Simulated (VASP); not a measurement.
## HfNbO2: single point with PBE

The system is HfNbO2.

```
CELL_PARAMETERS angstrom
-1.84627 1.84627 3.66511
1.84627 -1.84627 3.66511
1.84627 1.84627 -3.66511
ATOMIC_POSITIONS crystal
Hf 0.00000 0.00000 0.00000
Nb 0.50000 0.50000 0.00000
O 0.75000 0.25000 0.50000
O 0.25000 0.75000 0.50000
```

The cell was generated, and may not be a known phase.

| Item | Value |
| --- | --- |
| Program | VASP 6.6.1 |
| Task | single point |
| Functional | PBE |
| Potentials or basis | VASP PAW PBE potentials, release 64 (Hf_pv, Nb_sv, O) |
| Cutoff | 600 eV |
| k mesh | 6 × 6 × 6 |
| Occupations | gaussian, width 0.1 eV |
| Spin | collinear spin, zero start |
| Starting moments | [0.0, 0.0, 0.0, 0.0] μB |
| Dipole correction | no |
| Further INCAR settings | ALGO = Normal; EDIFF = 1e-06; NBANDS = 30 |

* Pressure: -3.0 GPa
* Net moment: 0.00 μB per cell
* Valence electrons inside the program's atomic spheres: Hf 8.47; Nb 10.84; O 4.89

Stress tensor (GPa, compression positive):
```
 20.57   0.00   0.00
  0.00  20.57   0.00
  0.00   0.00 -50.01
```

Levels at points of the mesh, in eV from the Fermi level:
Spin up:
| k point | band 16 | band 17 | band 18 | band 19 | band 20 | band 21 |
| --- | --- | --- | --- | --- | --- | --- |
| (0.00, 0.00, 0.00) | -2.35 | -2.35 | 0.45 | 0.71 | 2.04 | 2.04 |
| (0.50, 0.00, 0.00) | -0.64 | -0.02 | 0.22 | 0.87 | 1.33 | 1.66 |
| (0.50, 0.50, 0.00) | -2.18 | -1.95 | -0.70 | 1.46 | 2.22 | 2.96 |
| (0.50, 0.50, 0.50) | -2.84 | -2.84 | -1.60 | -0.79 | -0.79 | 0.75 |
Spin down:
| k point | band 16 | band 17 | band 18 | band 19 | band 20 | band 21 |
| --- | --- | --- | --- | --- | --- | --- |
| (0.00, 0.00, 0.00) | -2.35 | -2.35 | 0.45 | 0.71 | 2.04 | 2.04 |
| (0.50, 0.00, 0.00) | -0.64 | -0.02 | 0.22 | 0.87 | 1.33 | 1.66 |
| (0.50, 0.50, 0.00) | -2.18 | -1.95 | -0.70 | 1.46 | 2.22 | 2.96 |
| (0.50, 0.50, 0.50) | -2.84 | -2.84 | -1.60 | -0.79 | -0.79 | 0.75 |

Run time: 100 s on 1 thread of Intel Xeon 8481C (shared host), peak memory 0.29 GiB.

Caveat: the stress differs along the axes, from -50 to 21 GPa; no moment was typed at the start, so none could form; spin-orbit coupling is left out, which moves the levels of the heavy elements.
